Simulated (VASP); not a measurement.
Write the native input for VASP 6.6.1 that does the following.

- Task: single point
- Functional: LDA
- Potentials or basis: VASP PAW LDA potentials, release 64 (K_sv)
- Cutoff: 500 eV
- k mesh: 6 × 6 × 6
- Occupations: methfessel-paxton, width 0.05 eV
- Spin: no spin polarisation
- Dipole correction: no
- Further INCAR settings: ALGO = Normal; EDIFF = 1e-06; NBANDS = 10

The structure of K lies in POSCAR:

```
K
1.0
   -2.5296901544      2.5296901544      2.5296901544
    2.5296901544     -2.5296901544      2.5296901544
    2.5296901544      2.5296901544     -2.5296901544
K
1
Direct
    0.0000000000      0.0000000000      0.0000000000
```

These files were run (other wordings do the same):

INCAR

```
ALGO = Normal
EDIFF = 1E-6
ENCUT = 500
GGA = CA
GGA_COMPAT = False
ISIF = 2
ISMEAR = 1
LASPH = True
LCHARG = False
LREAL = False
LWAVE = False
NBANDS = 10
NELM = 120
PREC = Accurate
SIGMA = 0.05
```

KPOINTS

```
k-points
0
Gamma
  6 6 6
```

Potentials or basis: VASP PAW LDA potentials, release 64 (K_sv).

Launch:

```bash
$ cat potpaw_LDA.64/K_sv/POTCAR > POTCAR
$ mpirun -np 1 vasp_std > vasp.out
```

Results of the run:

| Quantity | Value |
| --- | --- |
| Pressure | 0.0 GPa |
| Band gap on the k mesh | zero (an odd number of electrons rules out a gap without spin polarisation) |

It took 5.3 s on 1 thread of Intel Xeon 8481C, on a shared host, peak memory 0.15 GiB.
